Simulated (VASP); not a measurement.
# Ag in VASP: notebook

Ag is run at these levels: PBEsol; tasks: single point.

Program: VASP 6.6.1. These are calculated values, not measurements. Logs are shortened: lines on timing, memory, paths and dates and some standing lists are left out, and cuts for length are marked.

### 1 The cell of the first run

Symmetry: Immm, No. 71, orthorhombic system. Conventional cell: a = 2.835 Å, b = 2.996 Å, c = 4.009 Å, α = 90.00°, β = 90.00°, γ = 90.00°. Ag (site symmetry mmm) has 12 Ag at 2.83 to 3.00 Å within 3.7 Å.

### 2 Single point, PBEsol (uniaxial strain along a: +4.5 %)

INCAR reads:

```
SYSTEM = Ag
ALGO     = Fast           ! electronic algorithm
EDIFF    = 1E-6           ! SCF threshold, eV
ENCUT    = 520            ! plane-wave cutoff, eV
GGA      = PS             ! functional
ISIF     = 2              ! what is computed and relaxed
ISMEAR   = 0              ! smearing method
LASPH    = .True.         ! aspherical terms in the spheres
LCHARG   = .False.        ! write CHGCAR
LREAL    = .False.        ! projectors in reciprocal space
LWAVE    = .False.        ! write WAVECAR
NBANDS   = 18             ! bands
NELM     = 80             ! most SCF steps
PREC     = Accurate       ! precision mode
SIGMA    = 0.1            ! smearing width, eV
```

KPOINTS reads:

```
k-points
0
Gamma
  18 18 14
  0 0 0
```

POSCAR reads:

```
Ag
1.0
    2.1184428847      2.1184428847      0.0000000000
   -2.0044118681      2.0044118681      0.0000000000
    0.0000000000      0.0000000000      4.0088237363
Ag
2
Direct
    0.0000000000      0.0000000000      0.0000000000
    0.5000000000      0.5000000000      0.5000000000
```

Potentials or basis: VASP PAW PBE potentials, release 64 (Ag).

On the command line:

```sh
$ cat potpaw_PBE.64/Ag/POTCAR > POTCAR
$ mpirun -np 1 vasp_std > vasp.out
```

OUTCAR:

```text
SYSTEM = Ag
   EDIFF = 1E-6
   ENCUT = 520
   GGA = PS
   ISIF = 2
   ISMEAR = 0
   LASPH = .True.
   LREAL = .False.
   NELM = 80
   PREC = Accurate

 ion  position               nearest neighbor table
   1  0.000  0.000  0.000-   2 2.88   2 2.88   2 2.88   2 2.88   2 2.88   2 2.88   2 2.88   2 2.88

   2  0.500  0.500  0.500-   1 2.88   1 2.88   1 2.88   1 2.88   1 2.88   1 2.88   1 2.88   1 2.88

  LATTYP: Found a simple orthorhombic cell.
 ALAT       =     2.8346664484
 B/A-ratio  =     1.0568900127
 C/A-ratio  =     1.4142135624

  Lattice vectors:

 A1 = (   2.0044118681,  -2.0044118681,   0.0000000000)
 A2 = (   2.1184428847,   2.1184428847,   0.0000000000)
 A3 = (   0.0000000000,   0.0000000000,   4.0088237363)

Analysis of symmetry for initial positions (statically):
=====================================================================
 Subroutine PRICEL returns following result:

  LATTYP: Found a body centered orthorhombic cell.
 ALAT       =     2.8346664484
 B/A-ratio  =     1.0568900127
 C/A-ratio  =     1.4142135624

  Lattice vectors:

 A1 = (   2.0614273764,   0.0570155083,  -2.0044118682)
 A2 = (  -2.0614273764,  -0.0570155083,  -2.0044118682)
 A3 = (   0.0570155083,   2.0614273764,   2.0044118682)

   2 primitive cells build up your supercell.

 Routine SETGRP: Setting up the symmetry group for a
 simple orthorhombic supercell.

 Subroutine GETGRP returns: Found  8 space group operations
 (whereof  8 operations were pure point group operations)
 out of a pool of  8 trial point group operations.

The static configuration has the point symmetry D_2h.

Analysis of symmetry for dynamics (positions and initial velocities):
=====================================================================
 Subroutine PRICEL returns following result:

  LATTYP: Found a body centered orthorhombic cell.
 ALAT       =     2.8346664484
 B/A-ratio  =     1.0568900127
 C/A-ratio  =     1.4142135624

  Lattice vectors:

 A1 = (   2.0614273764,   0.0570155083,  -2.0044118682)
 A2 = (  -2.0614273764,  -0.0570155083,  -2.0044118682)
 A3 = (   0.0570155083,   2.0614273764,   2.0044118682)

   2 primitive cells build up your supercell.

 Routine SETGRP: Setting up the symmetry group for a
 simple orthorhombic supercell.

 Subroutine GETGRP returns: Found  8 space group operations
 (whereof  8 operations were pure point group operations)
 out of a pool of  8 trial point group operations.

The dynamic configuration has the point symmetry D_2h.

 Subroutine INISYM returns: Found  8 space group operations
 (whereof  8 operations are pure point group operations),
 and found     2 'primitive' translations

----------------------------------------------------------------------------------------

                                     Primitive cell

  volume of cell :      17.0224

  direct lattice vectors                    reciprocal lattice vectors
     2.061427376  0.057015508 -2.004411868     0.236022412  0.236022412 -0.249449730
    -2.061427376 -0.057015508 -2.004411868    -0.249449730  0.249449730 -0.249449730
     0.057015508  2.061427376  2.004411868    -0.013427318  0.485472143  0.000000000

  length of vectors
     2.875830408  2.875830408  2.875830408     0.416699323  0.432059607  0.485657795

  position of ions in fractional coordinates (direct lattice)
     0.000000000  0.000000000  0.000000000

  ion indices of the primitive-cell ions
   primitive index   ion index
                 1           1

----------------------------------------------------------------------------------------

 KPOINTS: k-points

Automatic generation of k-mesh.
 Grid dimensions read from file:
 generate k-points for:   18   18   14

 Generating k-lattice:

  Cartesian coordinates                     Fractional coordinates (reciprocal lattice)
     0.013112356  0.013112356  0.000000000     0.055555556  0.000000000  0.000000000
    -0.013858318  0.013858318  0.000000000     0.000000000  0.055555556  0.000000000
     0.000000000  0.000000000  0.017817838     0.000000000  0.000000000  0.071428571

  Length of vectors
     0.018543672  0.019598622  0.017817838

  Shift w.r.t. Gamma in fractional coordinates (k-lattice)
     0.000000000  0.000000000  0.000000000

 Subroutine IBZKPT returns following result:
 ===========================================

 Found    800 irreducible k-points:

 Following reciprocal coordinates:
            Coordinates               Weight
  0.000000  0.000000  0.000000      1.000000
  0.055556  0.000000  0.000000      2.000000
  0.111111  0.000000  0.000000      2.000000
  0.166667  0.000000  0.000000      2.000000
  0.222222  0.000000  0.000000      2.000000
  0.277778  0.000000  0.000000      2.000000
[... 16 lines left out ...]
  0.111111  0.111111  0.000000      4.000000
  0.166667  0.111111  0.000000      4.000000
 [... further k-points ...]
   k-points           NKPTS =    800   k-points in BZ     NKDIM =    800   number of bands    NBANDS=     18
   number of dos      NEDOS =    301   number of ions     NIONS =      2
   total plane-waves  NPLWV =  17280
   dimension x,y,z NGX =    24 NGY =   24 NGZ =   30
   dimension x,y,z NGXF=    48 NGYF=   48 NGZF=   60
   ions per type =               2
   NGX,Y,Z   is equivalent  to a cutoff of  13.32, 14.08, 12.44 a.u.
   NGXF,Y,Z  is equivalent  to a cutoff of  26.64, 28.15, 24.88 a.u.
 SYSTEM =  Ag
   PREC   = accura    normal or accurate (medium, high low for compatibility)
   ISTART =      0    job   : 0-new  1-cont  2-samecut
   ICHARG =      2    charge: 1-file 2-atom 10-const
   ISPIN  =      1    spin polarized calculation?
   LNONCOLLINEAR =      F non collinear calculations
   LSORBIT =      F    spin-orbit coupling
   LASPH  =      T    aspherical Exc in radial PAW
   ENCUT  =  520.0 eV  38.22 Ry    6.18 a.u.   5.57  5.27  7.45*2*pi/ulx,y,z
   NELM   =     80;   NELMIN=  2; NELMDL= -5     # of ELM steps
   EDIFF  = 0.1E-05   stopping-criterion for ELM
   LREAL  =      F    real-space projection
   EDIFFG = 0.1E-04   stopping-criterion for IOM
   NSW    =      0    number of steps for IOM
   IBRION =     -1    ionic relax: 0-MD 1-quasi-New 2-CG
   NFREE  =      0    steps in history (QN), initial steepest desc. (CG)
   ISIF   =      2    stress and relaxation
   ISYM   =      2    0-nonsym 1-usesym 2-fastsym
   POTIM  = 0.5000    time-step for ionic-motion
   TEBEG  =    0.0;   TEEND  =   0.0 temperature during run
   PSTRESS=    0.0 pullay stress
   NELECT =      22.0000    total number of electrons
   NUPDOWN=      -1.0000    fix difference up-down
   EMIN   =  10.00;   EMAX   =-10.00  energy-range for DOS
   EFERMI =   0.00;   METHOD = LEGACY
   ISMEAR =     0;   SIGMA  =   0.10  broadening in eV -4-tet -1-fermi 0-gaus
   EFERMI_NEDOS =   21; number of points for ismear=-14 and -15
   IALGO  =     68    algorithm
   IMIX   =      4    mixing-type and parameters
     AMIX     =   0.40;   BMIX     =  1.00
     AMIX_MAG =   1.60;   BMIX_MAG =  1.00
  volume/ion in A,a.u.               =      17.02       114.87
  Fermi-wavevector in a.u.,A,eV,Ry     =   1.415355  2.674634 27.255610  2.003231
  Thomas-Fermi vector in A             =   2.536802
   LORBIT       =      0    0 simple, 1 ext, 2 COOP (PROOUT), +10 PAW based schemes
   GGA     = PS    functional components
   LHFCALC =     F    Hartree Fock is set to
   AEXX    =    0.0000 exact exchange contribution
   IVDW    =     0    specifies the selected vdW correction
   LEPSILON=     F    determine dielectric tensor
   LRPA    =     F    only Hartree local field effects (RPA)
 non-spin polarized calculation
 RMM-DIIS sequential band-by-band and
 Gauss-broadening in eV      SIGMA  =   0.10
  energy-cutoff  :      520.00
  volume of cell :       34.04
 maximum number of plane-waves:       936
 NGX is ok and might be reduce to    24

 number of electron      21.9999998 magnetization

 Free energy of the ion-electron system (eV)
  ---------------------------------------------------
  ext. energy  EPLUGINS =         0.00000000
  ---------------------------------------------------
  free energy    TOTEN  =        -6.59719710 eV

  energy without entropy =       -6.59413636  energy(sigma->0) =       -6.59566673

 E-fermi :   8.2836     XC(G=0): -12.4204

 val. band max:        8.2801578585   @ k =   0.4444   0.0000   0.0714
 cond. band min:       8.2866135956   @ k =   0.5000   0.2778   0.0000
 fundamental gap:      0.0064557372
 Fermi energy:         8.2836400202

 k-point     1 :       0.0000    0.0000    0.0000
  band No.  band energies     occupation
      1       0.4115      2.00000
      2       1.7987      2.00000
      3       1.9692      2.00000
      4       3.2470      2.00000
      5       3.5395      2.00000
      6       3.6060      2.00000
[... 10 lines left out ...]
     17      24.2099      0.00000
     18      26.1024      0.00000

 k-point     2 :       0.0556    0.0000    0.0000
  band No.  band energies     occupation
      1       0.4707      2.00000
      2       1.8220      2.00000
      3       2.0023      2.00000
      4       3.2363      2.00000
      5       3.5504      2.00000
      6       3.6207      2.00000
[... 10 lines left out ...]
     17      24.7082      0.00000
     18      26.1055      0.00000

 k-point     3 :       0.1111    0.0000    0.0000
  band No.  band energies     occupation
      1       0.6454      2.00000
      2       1.8855      2.00000
      3       2.1039      2.00000
      4       3.2069      2.00000
      5       3.5792      2.00000
      6       3.6641      2.00000
[... 10 lines left out ...]
     17      25.4070      0.00000
     18      25.7259      0.00000

 k-point     4 :       0.1667    0.0000    0.0000
  band No.  band energies     occupation
      1       0.9255      2.00000
      2       1.9786      2.00000
      3       2.2713      2.00000
      4       3.1648      2.00000
      5       3.6140      2.00000
      6       3.7352      2.00000
[... 375 lines left out ...]
      4       3.2718      2.00000
      5       3.5722      2.00000
      6       3.6825      2.00000
[... 10 lines left out ...]
     17      24.6730      0.00000
     18      26.7802      0.00000

 k-point    23 :       0.1111    0.1111    0.0000
  band No.  band energies     occupation
      1       0.9084      2.00000
      2       2.0590      2.00000
      3       2.2072      2.00000
      4       3.1841      2.00000
      5       3.6750      2.00000
      6       3.7145      2.00000
[... 10 lines left out ...]
     17      25.7436      0.00000
     18      25.8902      0.00000

 k-point    24 :       0.1667    0.1111    0.0000
  band No.  band energies     occupation
      1       1.1779      2.00000
      2       2.1547      2.00000
      3       2.3610      2.00000
      4       3.0922      2.00000
      5       3.7433      2.00000
      6       3.7972      2.00000
[... 10 lines left out ...]
     17      24.5052      0.00000
     18      26.6687      0.00000

 [... further k-points ...]

------------------------ aborting loop because EDIFF is reached ----------------------------------------

  FORCE on cell =-STRESS in cart. coord.  units (eV):
  Direction    XX          YY          ZZ          XY          YZ          ZX
  --------------------------------------------------------------------------------------
  -------------------------------------------------------------------------------------
  Total       -0.5347065     -0.5347065     -0.4751772     -0.5747784      0.0000000      0.0000000
  in kB      -25.1637492    -25.1637492    -22.3622509    -27.0495691      0.0000000      0.0000000
  external PRESSURE =     -24.2299164 kB  Pullay stress =       0.0000000 kB

 VOLUME and BASIS-vectors are now :
 -----------------------------------------------------------------------------
  energy-cutoff  :      520.00
  volume of cell :       34.04
      direct lattice vectors                 reciprocal lattice vectors
     2.118442885  2.118442885  0.000000000     0.236022412  0.236022412  0.000000000
    -2.004411868  2.004411868  0.000000000    -0.249449730  0.249449730  0.000000000
     0.000000000  0.000000000  4.008823736     0.000000000  0.000000000  0.249449730

 POSITION                                       TOTAL-FORCE (eV/Angst)
 -----------------------------------------------------------------------------------
      0.00000      0.00000      0.00000        -0.000000      0.000000     -0.000000
      0.05702      2.06143      2.00441         0.000000     -0.000000      0.000000
 -----------------------------------------------------------------------------------
    total drift:                               -0.000000      0.000000     -0.000000

  FREE ENERGIE OF THE ION-ELECTRON SYSTEM (eV)
  ---------------------------------------------------
  free  energy   TOTEN  =        -6.5971971032 eV

  energy  without entropy=       -6.5941363642  energy(sigma->0) =       -6.59566673
```

It took 2.4 min on 1 thread of Intel Xeon Platinum 8488C (Sapphire Rapids), shared host; peak memory 0.47 GiB.

Results:

```
Free energy            : -6.5972 eV
Pressure               : -2.4 GPa
Band gap on the k mesh : zero (bands 11 and 12 overlap by 9.16 eV)
```

Levels at points of the mesh, in eV from the Fermi level:
| k point | band 7 | band 8 | band 9 | band 10 | band 11 | band 12 | band 13 | band 14 | band 15 | band 16 |
| --- | --- | --- | --- | --- | --- | --- | --- | --- | --- | --- |
| (0.00, 0.00, 0.00) | -3.84 | -3.65 | -2.98 | -2.75 | -2.73 | 1.84 | 7.16 | 9.29 | 11.27 | 15.87 |
| (0.50, 0.00, 0.00) | -3.99 | -3.99 | -3.71 | -3.71 | -1.03 | -1.03 | 9.17 | 9.17 | 9.42 | 9.42 |
| (0.00, 0.50, 0.00) | -4.34 | -4.34 | -3.85 | -3.85 | -0.35 | -0.35 | 9.77 | 9.77 | 9.82 | 9.82 |
| (0.50, 0.50, 0.00) | -2.76 | -2.76 | -2.70 | -2.70 | 1.37 | 1.37 | 6.50 | 6.50 | 10.75 | 10.75 |
| (0.00, 0.00, 0.50) | -3.85 | -3.85 | -3.72 | -3.72 | -3.42 | -3.42 | 13.50 | 13.50 | 15.39 | 15.39 |
| (0.50, 0.00, 0.50) | -3.13 | -3.13 | -2.87 | -2.87 | -0.68 | -0.68 | 3.21 | 3.21 | 15.47 | 15.47 |
| (0.00, 0.50, 0.50) | -2.96 | -2.96 | -2.87 | -2.87 | -0.28 | -0.28 | 3.94 | 3.94 | 14.79 | 14.79 |
| (0.50, 0.50, 0.50) | -3.74 | -3.74 | -2.81 | -2.81 | 5.74 | 5.74 | 6.08 | 6.08 | 6.79 | 6.79 |

Caveat: the cell differs from its parent crystal (uniaxial strain along a: +4.5 %); the PAW data sets were made with another functional, which shifts forces and pressure a little.

(Continued in part 2 of 2.)

The gap in the log of VASP goes by the Fermi energy; the results here count the filled bands.